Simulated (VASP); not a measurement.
# BP (F-43m) in VASP: notebook

BP is run at these levels: PBEsol, LDA, PBE; tasks: vibrations by perturbation theory, elastic constants, dielectric tensor.

All numbers are computed with VASP 6.6.1; they aren't measurements. Logs are shortened: lines on timing, memory, paths and dates and some standing lists are left out, and cuts for length are marked.

## (1) The cell of the first run

Symmetry: F-43m, No. 216, cubic system. Conventional cell: a = 4.538 Å, b = 4.538 Å, c = 4.538 Å, α = 90.00°, β = 90.00°, γ = 90.00°. Within 2.6 Å of P (site symmetry -43m) lie 4 B at 1.97 Å. B (site symmetry -43m) has 4 P at 1.97 Å within 2.6 Å.

## (2) Vibrations by perturbation theory, PBEsol

Input file INCAR:

```
SYSTEM = BP
PREC = Accurate ; ENCUT = 520
EDIFF = 1E-8 ; ISMEAR = 0
SIGMA = 0.01 ; LREAL = .FALSE.
LASPH = .TRUE. ; NELM = 60
ALGO = Normal ; ISIF = 2
LWAVE = .FALSE. ; LCHARG = .FALSE.
GGA = PS ; NBANDS = 11
IBRION = 8 ; NSW = 1
LEPSILON = .TRUE.
```

Input file KPOINTS:

```
Automatic mesh
0
G
  7 7 7
  0 0 0
```

Input file POSCAR:

```
BP
1.0
    0.0000000000      2.2690000000      2.2690000000
    2.2690000000      0.0000000000      2.2690000000
    2.2690000000      2.2690000000      0.0000000000
P B
1 1
Direct
    0.7500000000      0.7500000000      0.7500000000
    0.0000000000      0.0000000000      0.0000000000
```

Potentials or basis: VASP PAW PBE potentials, release 64 (P, B).

Launch:

```bash
$ cat potpaw_PBE.64/P/POTCAR potpaw_PBE.64/B/POTCAR > POTCAR
$ mpirun -np 1 vasp_std > vasp.out
```

OUTCAR:

```text
SYSTEM = BP
   PREC = Accurate
   ENCUT = 520
   EDIFF = 1E-8
   ISMEAR = 0
   LREAL = .FALSE.
   LASPH = .TRUE.
   NELM = 60
   ISIF = 2
   GGA = PS
   IBRION = 8
   NSW = 1
   LEPSILON = .TRUE.

 ion  position               nearest neighbor table
   1  0.750  0.750  0.750-   2 1.97   2 1.97   2 1.97   2 1.97
   2  0.000  0.000  0.000-   1 1.97   1 1.97   1 1.97   1 1.97

  LATTYP: Found a face centered cubic cell.
 ALAT       =     4.5380000000

  Lattice vectors:

 A1 = (   0.0000000000,   2.2690000000,   2.2690000000)
 A2 = (   2.2690000000,   0.0000000000,   2.2690000000)
 A3 = (   2.2690000000,   2.2690000000,   0.0000000000)

Analysis of symmetry for initial positions (statically):
=====================================================================
 Subroutine PRICEL returns:
 Original cell was already a primitive cell.

 Routine SETGRP: Setting up the symmetry group for a
 face centered cubic supercell.

 Subroutine GETGRP returns: Found 24 space group operations
 (whereof 24 operations were pure point group operations)
 out of a pool of 48 trial point group operations.

The static configuration has the point symmetry T_d .

Analysis of symmetry for dynamics (positions and initial velocities):
=====================================================================
 Subroutine PRICEL returns:
 Original cell was already a primitive cell.

 Routine SETGRP: Setting up the symmetry group for a
 face centered cubic supercell.

 Subroutine GETGRP returns: Found 24 space group operations
 (whereof 24 operations were pure point group operations)
 out of a pool of 48 trial point group operations.

The dynamic configuration has the point symmetry T_d .

 Subroutine INISYM returns: Found 24 space group operations
 (whereof 24 operations are pure point group operations),
 and found     1 'primitive' translations

----------------------------------------------------------------------------------------

                                     Primitive cell

  volume of cell :      23.3633

  direct lattice vectors                    reciprocal lattice vectors
     0.000000000  2.269000000  2.269000000    -0.220361393  0.220361393  0.220361393
     2.269000000  0.000000000  2.269000000     0.220361393 -0.220361393  0.220361393
     2.269000000  2.269000000  0.000000000     0.220361393  0.220361393 -0.220361393

  length of vectors
     3.208850573  3.208850573  3.208850573     0.381677128  0.381677128  0.381677128

  position of ions in fractional coordinates (direct lattice)
     0.750000000  0.750000000  0.750000000
     0.000000000  0.000000000  0.000000000

  ion indices of the primitive-cell ions
   primitive index   ion index
                 1           1
                 2           2

----------------------------------------------------------------------------------------

 KPOINTS: Automatic mesh

Automatic generation of k-mesh.
 Grid dimensions read from file:
 generate k-points for:    7    7    7

 Generating k-lattice:

[... 421 lines left out ...]

 Free energy of the ion-electron system (eV)
  ---------------------------------------------------
  ---------------------------------------------------
  free energy    TOTEN  =        -0.61726021 eV

  energy without entropy =       -0.61726021

------------------------ aborting loop because EDIFF is reached ----------------------------------------

--------------------------------------- Ionic step        2  -------------------------------------------

------------------------ aborting loop because EDIFF is reached ----------------------------------------

--------------------------------------- Ionic step        3  -------------------------------------------

------------------------ aborting loop because EDIFF is reached ----------------------------------------

 PIEZOELECTRIC TENSOR FIELD DIRECTION 3  (e Angst)
 -----------------------------------------------------------------------------
    -0.00004 -0.15789  0.00000           ( -0.00000 -0.07988  0.00000)
    -0.15789 -0.00004  0.00000           ( -0.07988 -0.00000  0.00000)
     0.00000  0.00000 -0.00074           (  0.00000  0.00000 -0.00000)

 PIEZOELECTRIC TENSOR FIELD DIRECTION 3  (C/m^2)
 -----------------------------------------------------------------------------
    -0.00003 -0.10828  0.00000
    -0.10828 -0.00003  0.00000
     0.00000  0.00000 -0.00051

--------------------------------------- Ionic step        4  -------------------------------------------

------------------------ aborting loop because EDIFF is reached ----------------------------------------

[... ionic steps 5 to 6 ...]

--------------------------------------- Ionic step        7  -------------------------------------------

 Free energy of the ion-electron system (eV)
  ---------------------------------------------------
  ---------------------------------------------------
  free energy    TOTEN  =        -0.04188396 eV

  energy without entropy =       -0.04188396

------------------------ aborting loop because EDIFF is reached ----------------------------------------

 INTERNAL STRAIN TENSOR  FOR ION    2  DIRECTION 1   (eV/Angst):
 -----------------------------------------------------------------------------
    -0.00767  0.00000  0.00000
     0.00000  0.00248 -7.36092
     0.00000 -7.36092  0.00248

 MACROSCOPIC STATIC DIELECTRIC TENSOR (including local field effects in DFT)
 ------------------------------------------------------
          10.005150     0.000000     0.000000
           0.000000    10.005150    -0.000000
          -0.000000     0.000000    10.005150
 ------------------------------------------------------

 PIEZOELECTRIC TENSOR (including local field effects)  for field in x, y, z        (e  Angst)
          XX          YY          ZZ          XY          YZ          ZX
  --------------------------------------------------------------------------------
  x     0.00000     0.00000    -0.00000     0.00000    -0.15007     0.00000
  y     0.00000     0.00000    -0.00000     0.00000     0.00000    -0.15007
  z     0.00000     0.00000     0.00000    -0.15007     0.00000     0.00000

 PIEZOELECTRIC TENSOR (including local field effects)  for field in x, y, z        (C/m^2)
          XX          YY          ZZ          XY          YZ          ZX
  --------------------------------------------------------------------------------
  x     0.00000     0.00000    -0.00000     0.00000    -0.10291     0.00000
  y     0.00000     0.00000    -0.00000     0.00000     0.00000    -0.10291
  z     0.00000     0.00000     0.00000    -0.10291     0.00000     0.00000

 BORN EFFECTIVE CHARGES (including local field effects) (in |e|, cummulative output)
 ---------------------------------------------------------------------------------
 ion    1
    1     0.49047     0.00000    -0.00000
    2     0.00000     0.49047    -0.00000
    3    -0.00000     0.00000     0.49047
 ion    2
    1    -0.49047     0.00000     0.00000
    2    -0.00000    -0.49047     0.00000
    3     0.00000    -0.00000    -0.49047

 INTERNAL STRAIN TENSOR FOR ION    2 for displacements in x,y,z  (eV/Angst):
          X           Y           Z          XY          YZ          ZX
  --------------------------------------------------------------------------------
  x     0.00000    -0.00000     0.00000     0.00000    -7.36092     0.00000
  y    -0.00000     0.00000     0.00000     0.00000     0.00000    -7.36092
  z    -0.00000     0.00000     0.00000    -7.36092     0.00000     0.00000

 SECOND DERIVATIVES (NOT SYMMETRIZED)
 ------------------------------------
               1X          1Y          1Z          2X          2Y          2Z
  1X   -18.951954    0.000000    0.000000   18.951954    0.000000    0.000000
  1Y     0.000000  -18.951954    0.000000    0.000000   18.951954    0.000000
  1Z     0.000000    0.000000  -18.951954    0.000000    0.000000   18.951954
  2X    18.955923    0.000000    0.000000  -18.955923    0.000000    0.000000
  2Y     0.000000   18.955923    0.000000    0.000000  -18.955923    0.000000
  2Z     0.000000    0.000000   18.955923    0.000000    0.000000  -18.955923

 Eigenvectors and eigenvalues of the dynamical matrix
 ----------------------------------------------------

   1 f  =   24.043077 THz   151.067111 2PiTHz  801.990735 cm-1    99.434134 meV
             X         Y         Z           dx          dy          dz
      3.403500  3.403500  3.403500    -0.508615    0.000000    0.000000
      0.000000  0.000000  0.000000     0.860994    0.000000    0.000000
[... 21 lines left out ...]
   6 f/i=    0.001102 THz     0.006926 2PiTHz    0.036769 cm-1     0.004559 meV
             X         Y         Z           dx          dy          dz
      3.403500  3.403500  3.403500    -0.860994    0.000000    0.000000
      0.000000  0.000000  0.000000    -0.508615    0.000000    0.000000

--------------------------------------------------------------------------------------------------------

 MACROSCOPIC STATIC DIELECTRIC TENSOR IONIC CONTRIBUTION
 ------------------------------------------------------
           0.098300     0.000000    -0.000000
           0.000000     0.098300    -0.000000
          -0.000000    -0.000000     0.098300
 ------------------------------------------------------

 ELASTIC MODULI CONTR FROM IONIC RELAXATION (kBar)
 Direction    XX          YY          ZZ          XY          YZ          ZX
 --------------------------------------------------------------------------------
 XX          -0.0000      0.0000     -0.0000     -0.0000      0.0000     -0.0000
 YY           0.0000     -0.0000      0.0000      0.0000     -0.0000      0.0000
 ZZ          -0.0000      0.0000     -0.0000      0.0000      0.0000      0.0000
 XY          -0.0000      0.0000      0.0000   -186.2963      0.0000      0.0000
 YZ           0.0000     -0.0000      0.0000      0.0000   -186.2963      0.0000
 ZX          -0.0000      0.0000      0.0000      0.0000      0.0000   -186.2963
 --------------------------------------------------------------------------------

 PIEZOELECTRIC TENSOR IONIC CONTR  for field in x, y, z        (C/m^2)
          XX          YY          ZZ          XY          YZ          ZX
  --------------------------------------------------------------------------------
  x    -0.00000     0.00000    -0.00000    -0.00000     0.12734     0.00000
  y     0.00000    -0.00000    -0.00000    -0.00000     0.00000     0.12734
  z     0.00000    -0.00000    -0.00000     0.12734    -0.00000     0.00000
```

Wall time 80 s (1 thread of Intel Xeon 6975P-C (Granite Rapids), shared host); peak memory 0.17 GiB.

What came out:

| Item | Value |
| --- | --- |
| Electronic dielectric tensor (diagonal) | 10.01 |
| Born charges (mean of the diagonal) | P +0.49; B -0.49 e |
| Highest phonon frequency at Γ, LO-TO splitting left out | 802 cm⁻¹ |

Phonon frequencies in cm⁻¹ (negative: imaginary):
```
              q point        frequencies
(0.000, 0.000, 0.000)  0 0 0 802 802 802
```

Electronic dielectric tensor:
```
10.01  0.00  0.00
 0.00 10.01  0.00
 0.00  0.00 10.01
```

Born effective charge tensors (e):
atom 1, P
```
0.49 0.00 0.00
0.00 0.49 0.00
0.00 0.00 0.49
```
atom 2, B
```
-0.49  0.00  0.00
 0.00 -0.49  0.00
 0.00  0.00 -0.49
```

Caveat: the cell wasn't relaxed at this level first, which shifts response properties; the PAW data sets were made with another functional, which shifts forces and pressure a little.

## (3) Elastic constants, LDA

Input file INCAR:

```
PREC = Accurate
ENCUT = 600
EDIFF = 1E-8
ISMEAR = 0
SIGMA = 0.01
LREAL = False
LASPH = True
NELM = 100
ALGO = Normal
ISIF = 3
LWAVE = False
LCHARG = False
GGA = CA
IBRION = 6
NFREE = 2
POTIM = 0.015
NSW = 1
```

Input file KPOINTS:

```
regular mesh
0
Gamma
  7 7 7
```

POSCAR is that of step 2.

Potentials or basis: VASP PAW LDA potentials, release 64 (P, B).

Launch:

```bash
$ cat potpaw_LDA.64/P/POTCAR potpaw_LDA.64/B/POTCAR > POTCAR
$ mpirun -np 1 vasp_std > vasp.out
```

Wall time 2.9 min (1 thread of Intel Xeon 6975P-C (Granite Rapids), shared host); peak memory 0.17 GiB.

Results (log left out):

| Item | Value |
| --- | --- |
| Elastic constants C11, C12, C44 | 333, 67, 183 GPa |
| Voigt bulk modulus | 155 GPa |
| Highest phonon frequency at Γ, LO-TO splitting left out | 794 cm⁻¹ |

Phonon frequencies in cm⁻¹ (negative: imaginary):
```csv
q point,frequencies
"(0.000, 0.000, 0.000)",0 0 0 794 794 794
```

Elastic tensor in Voigt notation (GPa, in the Cartesian axes of the cell as first typed):
```
333  67  67   0   0   0
 67 333  67   0   0   0
 67  67 333   0   0   0
  0   0   0 183   0   0
  0   0   0   0 183   0
  0   0   0   0   0 183
```

Clamped-ion elastic tensor (GPa):
```
333  67  67   0   0   0
 67 333  67   0   0   0
 67  67 333   0   0   0
  0   0   0 200   0   0
  0   0   0   0 200   0
  0   0   0   0   0 200
```

On the elastic constants: the cell is under a tension of 5.3 GPa (a pressure of −5.3 GPa), the mean of the first three numbers on OUTCAR's first "in kB" line. By the convention of its IBRION = 6 tables, VASP leaves the pressure out of the nine constants of the upper-left block (C11, C12, …, C33). The slopes of stress against strain, which give the moduli and decide stability, include it. So 5.3 GPa was taken from those nine, and the others, such as C44, are unchanged. That makes C11 333 GPa in place of 338, and the Voigt bulk modulus 155 GPa in place of 161.

Caveat: the cell is under stress, which shifts elastic constants.

## (4) Dielectric tensor, PBEsol

Input file INCAR:

```
SYSTEM = BP
ALGO = Normal ; EDIFF = 1E-8
ENCUT = 520 ; GGA = PS
ISIF = 2 ; ISMEAR = 0
LASPH = .True. ; LCHARG = .False.
LEPSILON = .True. ; LREAL = .False.
LWAVE = .False. ; NELM = 80
PREC = Accurate ; SIGMA = 0.01
```

Input file KPOINTS:

```
k-points
0
Gamma
  10 10 10
  0 0 0
```

POSCAR is that of step 3.

Potentials or basis: VASP PAW PBE potentials, release 64 (P, B).

Launch:

```bash
$ cat potpaw_PBE.64/P/POTCAR potpaw_PBE.64/B/POTCAR > POTCAR
$ mpirun -np 1 vasp_std > vasp.out
```

OUTCAR:

```text
SYSTEM = BP
   EDIFF = 1E-8
   ENCUT = 520
   GGA = PS
   ISIF = 2
   ISMEAR = 0
   LASPH = .True.
   LEPSILON = .True.
   LREAL = .False.
   NELM = 80
   PREC = Accurate

 ion  position               nearest neighbor table
   1  0.750  0.750  0.750-   2 1.97   2 1.97   2 1.97   2 1.97
   2  0.000  0.000  0.000-   1 1.97   1 1.97   1 1.97   1 1.97

  LATTYP: Found a face centered cubic cell.
 ALAT       =     4.5380000000

  Lattice vectors:

 A1 = (   0.0000000000,   2.2690000000,   2.2690000000)
 A2 = (   2.2690000000,   0.0000000000,   2.2690000000)
 A3 = (   2.2690000000,   2.2690000000,   0.0000000000)

Analysis of symmetry for initial positions (statically):
=====================================================================
 Subroutine PRICEL returns:
 Original cell was already a primitive cell.

 Routine SETGRP: Setting up the symmetry group for a
 face centered cubic supercell.

 Subroutine GETGRP returns: Found 24 space group operations
 (whereof 24 operations were pure point group operations)
 out of a pool of 48 trial point group operations.

The static configuration has the point symmetry T_d .

[... 481 lines left out ...]
  ---------------------------------------------------
  free energy    TOTEN  =        -0.57894666 eV

  energy without entropy =       -0.57894666

------------------------ aborting loop because EDIFF is reached ----------------------------------------

 PIEZOELECTRIC TENSOR FIELD DIRECTION 3  (e Angst)
 -----------------------------------------------------------------------------
    -0.00059 -0.16790  0.00000           ( -0.00000 -0.07632  0.00000)
    -0.16790 -0.00059  0.00000           ( -0.07632 -0.00000  0.00000)
     0.00000  0.00000  0.00007           (  0.00000  0.00000 -0.00000)

 PIEZOELECTRIC TENSOR FIELD DIRECTION 3  (C/m^2)
 -----------------------------------------------------------------------------
    -0.00040 -0.11514  0.00000
    -0.11514 -0.00040  0.00000
     0.00000  0.00000  0.00005

 MACROSCOPIC STATIC DIELECTRIC TENSOR (including local field effects in DFT)
 ------------------------------------------------------
           9.432576     0.000000    -0.000000
           0.000000     9.432576     0.000000
          -0.000000    -0.000000     9.432576
 ------------------------------------------------------

 PIEZOELECTRIC TENSOR (including local field effects)  for field in x, y, z        (e  Angst)
          XX          YY          ZZ          XY          YZ          ZX
  --------------------------------------------------------------------------------
  x     0.00000     0.00000     0.00000     0.00000    -0.16375     0.00000
  y     0.00000    -0.00000     0.00000     0.00000     0.00000    -0.16375
  z    -0.00000     0.00000     0.00000    -0.16375     0.00000     0.00000

 PIEZOELECTRIC TENSOR (including local field effects)  for field in x, y, z        (C/m^2)
          XX          YY          ZZ          XY          YZ          ZX
  --------------------------------------------------------------------------------
  x     0.00000     0.00000     0.00000     0.00000    -0.11230     0.00000
  y     0.00000    -0.00000     0.00000     0.00000     0.00000    -0.11230
  z    -0.00000     0.00000     0.00000    -0.11230     0.00000     0.00000

 BORN EFFECTIVE CHARGES (including local field effects) (in |e|, cummulative output)
 ---------------------------------------------------------------------------------
 ion    1
    1     0.50226     0.00000     0.00000
    2     0.00000     0.50226     0.00000
    3     0.00000     0.00000     0.50226
 ion    2
    1    -0.50226    -0.00000    -0.00000
    2     0.00000    -0.50226    -0.00000
    3     0.00000     0.00000    -0.50226
```

OSZICAR:

```text
N       E                     dE             d eps       ncg     rms          rms(c)
DAV:   1     0.974373816680E+01    0.97437E+01   -0.41223E+03   760   0.901E+02
[... 13 lines left out ...]
RMM:   5    -0.578777722913E+00   -0.56081E-02   -0.25592E-04  4445   0.130E-01    0.128E-02
RMM:   6    -0.578860084596E+00   -0.82362E-04   -0.33341E-06  4642   0.167E-02    0.725E-03
RMM:   7    -0.578929356266E+00   -0.69272E-04   -0.84817E-07  4592   0.671E-03    0.467E-04
RMM:   8    -0.578944140720E+00   -0.14784E-04   -0.79098E-08  4831   0.589E-04    0.252E-04
RMM:   9    -0.578946107432E+00   -0.19667E-05    0.90697E-09  4721   0.433E-04    0.495E-05
RMM:  10    -0.578946892737E+00   -0.78531E-06    0.42182E-08  2999   0.550E-05    0.211E-05
RMM:  11    -0.578946657888E+00    0.23485E-06    0.60897E-09  2454   0.567E-05    0.146E-06
```

It took 38 s on 1 thread of Intel Xeon 6975P-C (Granite Rapids), shared host; peak memory 0.2 GiB.

What came out:

| Item | Value |
| --- | --- |
| Band gap on the k mesh | 1.13 eV, indirect (least direct gap 3.36 eV) |
| Electronic dielectric tensor (diagonal) | 9.43 |
| Born charges (mean of the diagonal) | P +0.50; B -0.50 e |

Electronic dielectric tensor:
```
9.43 0.00 0.00
0.00 9.43 0.00
0.00 0.00 9.43
```

Born effective charge tensors (e):
atom 1, P
```
0.50 0.00 0.00
0.00 0.50 0.00
0.00 0.00 0.50
```
atom 2, B
```
-0.50  0.00  0.00
 0.00 -0.50  0.00
 0.00  0.00 -0.50
```

Caveat: the PAW data sets were made with another functional, which shifts forces and pressure a little. A k mesh can miss the band edges.

(Continued in part 2 of 2.)
